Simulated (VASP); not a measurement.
Wanted: the native input for a VASP 6.6.1 run.

| Property | Result |
| --- | --- |
| Task | single point |
| Functional | PBE |
| Potentials or basis | VASP PAW PBE potentials, release 64 (Cr_pv) |
| Cutoff | 500 eV |
| k mesh | 15 × 15 × 15 |
| Occupations | gaussian, width 0.3 eV |
| Spin | no spin polarisation |
| Dipole correction | no |
| Further INCAR settings | ALGO = Normal; EDIFF = 1e-06; NBANDS = 12 |

The structure of Cr lies in POSCAR:

```
Cr
1.0
   -1.4243177237      1.4243177237      1.4243177237
    1.4243177237     -1.4243177237      1.4243177237
    1.4243177237      1.4243177237     -1.4243177237
Cr
1
Direct
    0.0000000000      0.0000000000      0.0000000000
```

These files were run (other wordings do the same):

INCAR

```
PREC = Accurate ; ENCUT = 500
EDIFF = 1E-6 ; ISMEAR = 0
SIGMA = 0.3 ; LREAL = False
LASPH = True ; NELM = 120
ALGO = Normal ; ISIF = 2
LWAVE = False ; LCHARG = True
GGA = PE ; LELF = True
LVHAR = True ; NBANDS = 12
GGA_COMPAT = False
```

KPOINTS

```
Automatic mesh
0
Gamma
  15 15 15
```

Potentials or basis: VASP PAW PBE potentials, release 64 (Cr_pv).

The run is started by

```sh
$ cat potpaw_PBE.64/Cr_pv/POTCAR > POTCAR
$ mpirun -np 1 vasp_std > vasp.out
```

Results of the run:

* Pressure: -0.6 GPa
* Band gap on the k mesh: zero (bands 6 and 7 overlap by 3.22 eV)

Caveat: so wide a smearing shifts energies and pressures; an empty level that is flat over the whole mesh can mark a ghost state of the potentials, or a narrow d or f band; the run has no spin polarisation.

Run time: 12 s on 1 thread of Intel Xeon 8481C (shared host), peak memory 0.13 GiB.
